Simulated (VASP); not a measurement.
# InP (gw) (Imm2) in VASP: single point with PBEsol

Aim: the single point of InP (gw) with PBEsol.

Everything below comes from runs of VASP 6.6.1. Logs are shortened: lines on timing, memory, paths and dates and some standing lists are left out, and cuts for length are marked.

## Step 1: The cell of the first run

It takes space group Imm2 (No. 44, orthorhombic). Conventional cell: a = 4.157 Å, b = 4.199 Å, c = 5.846 Å, α = 90.00°, β = 90.00°, γ = 90.00°. Within 3.4 Å of In (site symmetry mm2) lie 4 P at 2.55 Å. Within 3.4 Å of P (site symmetry mm2) lie 4 In at 2.55 Å.

## Step 2: Single point, PBEsol

INCAR reads:

```
ALGO     = Normal         # electronic algorithm
EDIFF    = 1E-6           # SCF threshold, eV
ENCUT    = 500            # plane-wave cutoff, eV
GGA      = PS             # functional
GGA_COMPAT= False        
ISIF     = 2              # what is computed and relaxed
ISMEAR   = 0              # smearing method
LASPH    = True           # aspherical terms in the spheres
LCHARG   = False          # write CHGCAR
LREAL    = False          # projectors in reciprocal space
LWAVE    = False          # write WAVECAR
NBANDS   = 16             # bands
NELM     = 120            # most SCF steps
PREC     = Accurate       # precision mode
SIGMA    = 0.01           # smearing width, eV
```

KPOINTS reads:

```
k-points
0
Gamma
  4 4 4
```

POSCAR reads:

```
InP
1.0
    0.0148242139      2.9540097522      2.9231045011
    2.9540097522      0.0148242139      2.9231045011
    2.9688339661      2.9688339661      0.0000000000
In P
1 1
Direct
    0.0008527043      0.0008527043     -0.0008527043
    0.2491472957      0.2491472957      0.2508527043
```

Potentials or basis: VASP PAW PBE potentials, release 64 (In_d, P).

The run is started by

```
$ cat potpaw_PBE.64/In_d/POTCAR potpaw_PBE.64/P/POTCAR > POTCAR
$ mpirun -np 1 vasp_std > vasp.out
```

OUTCAR:

```text
EDIFF = 1E-6
   ENCUT = 500
   GGA = PS
   ISIF = 2
   ISMEAR = 0
   LASPH = True
   LREAL = False
   NELM = 120
   PREC = Accurate

 ion  position               nearest neighbor table
   1  0.001  0.001  0.999-   2 2.55   2 2.55   2 2.55   2 2.55
   2  0.249  0.249  0.251-   1 2.55   1 2.55   1 2.55   1 2.55

  LATTYP: Found a body centered orthorhombic cell.
 ALAT       =     4.1566360506
 B/A-ratio  =     1.0100872937
 C/A-ratio  =     1.4064760376

  Lattice vectors:

 A1 = (   2.9540097522,   0.0148242139,  -2.9231045011)
 A2 = (  -2.9540097522,  -0.0148242139,  -2.9231045011)
 A3 = (   0.0148242139,   2.9540097522,   2.9231045011)

Analysis of symmetry for initial positions (statically):
=====================================================================
 Subroutine PRICEL returns:
 Original cell was already a primitive cell.

 Routine SETGRP: Setting up the symmetry group for a
 body centered orthorhombic supercell.

 Subroutine GETGRP returns: Found  4 space group operations
 (whereof  4 operations were pure point group operations)
 out of a pool of  8 trial point group operations.

The static configuration has the point symmetry C_2v.

Analysis of symmetry for dynamics (positions and initial velocities):
=====================================================================
 Subroutine PRICEL returns:
 Original cell was already a primitive cell.

 Routine SETGRP: Setting up the symmetry group for a
 body centered orthorhombic supercell.

 Subroutine GETGRP returns: Found  4 space group operations
 (whereof  4 operations were pure point group operations)
 out of a pool of  8 trial point group operations.

The dynamic configuration has the point symmetry C_2v.

 Subroutine INISYM returns: Found  4 space group operations
 (whereof  4 operations are pure point group operations),
 and found     1 'primitive' translations

----------------------------------------------------------------------------------------

                                     Primitive cell

  volume of cell :      51.0138

  direct lattice vectors                    reciprocal lattice vectors
     0.014824214  2.954009752  2.923104501    -0.170115154  0.170115154  0.171051018
     2.954009752  0.014824214  2.923104501     0.170115154 -0.170115154  0.171051018
     2.968833966  2.968833966  0.000000000     0.168416289  0.168416289 -0.171051018

  length of vectors
     4.155831240  4.155831240  4.198565259     0.295189400  0.295189400  0.293234622

  position of ions in fractional coordinates (direct lattice)
     0.000852704  0.000852704  0.999147296
     0.249147296  0.249147296  0.250852704

  ion indices of the primitive-cell ions
   primitive index   ion index
                 1           1
                 2           2

----------------------------------------------------------------------------------------

 KPOINTS: k-points

Automatic generation of k-mesh.
 Grid dimensions read from file:
 generate k-points for:    4    4    4

 Generating k-lattice:

  Cartesian coordinates                     Fractional coordinates (reciprocal lattice)
    -0.042528788  0.042528788  0.042762754     0.250000000  0.000000000  0.000000000
     0.042528788 -0.042528788  0.042762754     0.000000000  0.250000000  0.000000000
     0.042104072  0.042104072 -0.042762754     0.000000000  0.000000000  0.250000000

  Length of vectors
     0.073797350  0.073797350  0.073308656

  Shift w.r.t. Gamma in fractional coordinates (k-lattice)
     0.000000000  0.000000000  0.000000000

 Subroutine IBZKPT returns following result:
 ===========================================

 Found     18 irreducible k-points:

 Following reciprocal coordinates:
            Coordinates               Weight
  0.000000  0.000000  0.000000      1.000000
  0.250000  0.000000  0.000000      4.000000
  0.500000  0.000000  0.000000      2.000000
  0.250000  0.250000  0.000000      2.000000
  0.500000  0.250000  0.000000      4.000000
 -0.250000  0.250000  0.000000      2.000000
[... 10 lines left out ...]
  0.250000  0.250000  0.500000      2.000000
 -0.250000  0.250000  0.500000      2.000000
   k-points           NKPTS =     18   k-points in BZ     NKDIM =     18   number of bands    NBANDS=     16
   number of dos      NEDOS =    301   number of ions     NIONS =      2
   total plane-waves  NPLWV =  28800
   dimension x,y,z NGX =    30 NGY =   30 NGZ =   32
   dimension x,y,z NGXF=    60 NGYF=   60 NGZF=   64
   ions per type =               1   1
   NGX,Y,Z   is equivalent  to a cutoff of  12.00, 12.00, 12.67 a.u.
   NGXF,Y,Z  is equivalent  to a cutoff of  24.00, 24.00, 25.34 a.u.
 SYSTEM =  unknown system
   PREC   = accura    normal or accurate (medium, high low for compatibility)
   ISTART =      0    job   : 0-new  1-cont  2-samecut
   ICHARG =      2    charge: 1-file 2-atom 10-const
   ISPIN  =      1    spin polarized calculation?
   LNONCOLLINEAR =      F non collinear calculations
   LSORBIT =      F    spin-orbit coupling
   LASPH  =      T    aspherical Exc in radial PAW
   ENCUT  =  500.0 eV  36.75 Ry    6.06 a.u.   7.58  7.58  7.65*2*pi/ulx,y,z
   NELM   =    120;   NELMIN=  2; NELMDL= -5     # of ELM steps
   EDIFF  = 0.1E-05   stopping-criterion for ELM
   LREAL  =      F    real-space projection
   EDIFFG = 0.1E-04   stopping-criterion for IOM
   NSW    =      0    number of steps for IOM
   IBRION =     -1    ionic relax: 0-MD 1-quasi-New 2-CG
   NFREE  =      0    steps in history (QN), initial steepest desc. (CG)
   ISIF   =      2    stress and relaxation
   ISYM   =      2    0-nonsym 1-usesym 2-fastsym
   POTIM  = 0.5000    time-step for ionic-motion
   TEBEG  =    0.0;   TEEND  =   0.0 temperature during run
   PSTRESS=    0.0 pullay stress
   NELECT =      18.0000    total number of electrons
   NUPDOWN=      -1.0000    fix difference up-down
   EMIN   =  10.00;   EMAX   =-10.00  energy-range for DOS
   EFERMI =   0.00;   METHOD = LEGACY
   ISMEAR =     0;   SIGMA  =   0.01  broadening in eV -4-tet -1-fermi 0-gaus
   EFERMI_NEDOS =   21; number of points for ismear=-14 and -15
   IALGO  =     38    algorithm
   IMIX   =      4    mixing-type and parameters
     AMIX     =   0.40;   BMIX     =  1.00
     AMIX_MAG =   1.60;   BMIX_MAG =  1.00
  volume/ion in A,a.u.               =      25.51       172.13
  Fermi-wavevector in a.u.,A,eV,Ry     =   1.156831  2.186094 18.208105  1.338258
  Thomas-Fermi vector in A             =   2.293448
   LORBIT       =      0    0 simple, 1 ext, 2 COOP (PROOUT), +10 PAW based schemes
   GGA     = PS    functional components
   LHFCALC =     F    Hartree Fock is set to
   AEXX    =    0.0000 exact exchange contribution
   IVDW    =     0    specifies the selected vdW correction
   LEPSILON=     F    determine dielectric tensor
   LRPA    =     F    only Hartree local field effects (RPA)
 non-spin polarized calculation
 Gauss-broadening in eV      SIGMA  =   0.01
  energy-cutoff  :      500.00
  volume of cell :       51.01
 maximum number of plane-waves:      1311
   NGX = 15   NGY = 15   NGZ = 15

 number of electron      18.0000005 magnetization

 Free energy of the ion-electron system (eV)
  ---------------------------------------------------
  ext. energy  EPLUGINS =         0.00000000
  ---------------------------------------------------
  free energy    TOTEN  =        -9.03799787 eV

  energy without entropy =       -9.03799787  energy(sigma->0) =       -9.03799787

 E-fermi :   5.0676     XC(G=0):  -9.4022

 val. band max:        5.0248891379   @ k =   0.0000   0.0000   0.0000
 cond. band min:       5.5169657117   @ k =   0.0000   0.0000   0.0000
 fundamental gap:      0.4920765738
 Fermi energy:         5.0675670967

 k-point     1 :       0.0000    0.0000    0.0000
  band No.  band energies     occupation
      1      -9.1821      2.00000
      2      -9.1815      2.00000
      3      -9.1773      2.00000
      4      -9.0355      2.00000
      5      -9.0342      2.00000
      6      -6.4691      2.00000
[... 8 lines left out ...]
     15      14.2950      0.00000
     16      14.4541      0.00000

 k-point     2 :       0.2500    0.0000    0.0000
  band No.  band energies     occupation
      1      -9.2405      2.00000
      2      -9.1586      2.00000
      3      -9.1561      2.00000
      4      -9.0332      2.00000
      5      -9.0314      2.00000
      6      -5.7936      2.00000
[... 8 lines left out ...]
     15      13.5139      0.00000
     16      13.8632      0.00000

 k-point     3 :       0.5000    0.0000    0.0000
  band No.  band energies     occupation
      1      -9.2955      2.00000
      2      -9.1437      2.00000
      3      -9.1412      2.00000
      4      -9.0225      2.00000
      5      -9.0199      2.00000
      6      -4.7410      2.00000
[... 8 lines left out ...]
     15      15.5333      0.00000
     16      15.5853      0.00000

 k-point     4 :       0.2500    0.2500    0.0000
  band No.  band energies     occupation
      1      -9.2762      2.00000
      2      -9.1331      2.00000
      3      -9.1310      2.00000
      4      -9.0592      2.00000
      5      -9.0166      2.00000
      6      -5.5685      2.00000
[... 8 lines left out ...]
     15      14.8588      0.00000
     16      16.8356      0.00000
[... 210 lines left out ...]
 k-point    16 :       0.5000    0.0000    0.5000
  band No.  band energies     occupation
      1      -9.3569      2.00000
      2      -9.0836      2.00000
      3      -9.0799      2.00000
      4      -9.0783      2.00000
      5      -9.0018      2.00000
      6      -4.1162      2.00000
[... 8 lines left out ...]
     15      15.7416      0.00000
     16      16.7431      0.00000

 k-point    17 :       0.2500    0.2500    0.5000
  band No.  band energies     occupation
      1      -9.2851      2.00000
      2      -9.1353      2.00000
      3      -9.1309      2.00000
      4      -9.0335      2.00000
      5      -9.0330      2.00000
      6      -4.9101      2.00000
[... 8 lines left out ...]
     15      14.9823      0.00000
     16      16.5963      0.00000

 k-point    18 :      -0.2500    0.2500    0.5000
  band No.  band energies     occupation
      1      -9.3237      2.00000
      2      -9.1224      2.00000
      3      -9.0880      2.00000
      4      -9.0528      2.00000
      5      -9.0221      2.00000
      6      -4.0350      2.00000
[... 8 lines left out ...]
     15      16.0974      0.00000
     16      16.7994      0.00000

------------------------ aborting loop because EDIFF is reached ----------------------------------------

  FORCE on cell =-STRESS in cart. coord.  units (eV):
  Direction    XX          YY          ZZ          XY          YZ          ZX
  --------------------------------------------------------------------------------------
  -------------------------------------------------------------------------------------
  Total       -0.0904434     -0.0904434      0.0490260     -0.1336875      0.0000000      0.0000000
  in kB       -2.8405364     -2.8405364      1.5397490     -4.1986930      0.0000000      0.0000000
  external PRESSURE =      -1.3804413 kB  Pullay stress =       0.0000000 kB

 VOLUME and BASIS-vectors are now :
 -----------------------------------------------------------------------------
  energy-cutoff  :      500.00
  volume of cell :       51.01
      direct lattice vectors                 reciprocal lattice vectors
     0.014824214  2.954009752  2.923104501    -0.170115154  0.170115154  0.171051018
     2.954009752  0.014824214  2.923104501     0.170115154 -0.170115154  0.171051018
     2.968833966  2.968833966  0.000000000     0.168416289  0.168416289 -0.171051018

 POSITION                                       TOTAL-FORCE (eV/Angst)
 -----------------------------------------------------------------------------------
      2.96883      2.96883      0.00499         0.000000      0.000000     -0.002967
      1.48442      1.48442      1.45657         0.000000      0.000000      0.002967
 -----------------------------------------------------------------------------------
    total drift:                               -0.000006     -0.000006     -0.000296

  FREE ENERGIE OF THE ION-ELECTRON SYSTEM (eV)
  ---------------------------------------------------
  free  energy   TOTEN  =        -9.0379978678 eV

  energy  without entropy=       -9.0379978678  energy(sigma->0) =       -9.03799787
```

Run time: 30 s. Hardware: 1 thread of Intel Xeon 8259CL, shared host; peak memory 0.17 GiB.

Results:

```
Free energy            : -9.0380 eV
Pressure               : -0.1 GPa
Band gap on the k mesh : 0.49 eV, direct
```

Forces on the atoms (eV/Å):
```
In   0.000  0.000 -0.003
P    0.000  0.000  0.003
```

Levels at points of the mesh, in eV from the valence-band top:
```tsv
k point	band 5	band 6	band 7	band 8	band 9	band 10	band 11	band 12	band 13	band 14
(0.00, 0.00, 0.00)	-14.06	-11.49	-0.08	-0.02	0.00	0.49	3.90	3.94	4.01	8.24
(0.50, 0.00, 0.00)	-14.04	-9.77	-5.77	-1.07	-0.97	1.27	4.60	4.69	6.87	9.22
(0.50, 0.50, 0.00)	-14.02	-9.11	-5.77	-2.44	-2.34	1.54	2.06	9.04	9.37	9.39
(0.00, 0.00, 0.50)	-14.04	-9.80	-5.80	-1.00	-0.97	1.36	4.67	4.72	6.88	9.19
(0.50, 0.00, 0.50)	-14.03	-9.14	-5.84	-2.33	-2.33	1.61	2.14	8.92	9.37	9.41
```

Caveat: the k points lie up to 0.46 Å⁻¹ apart; the PAW data sets were made with another functional, which shifts forces and pressure a little; spin-orbit coupling is left out, which moves the levels of the heavy elements.
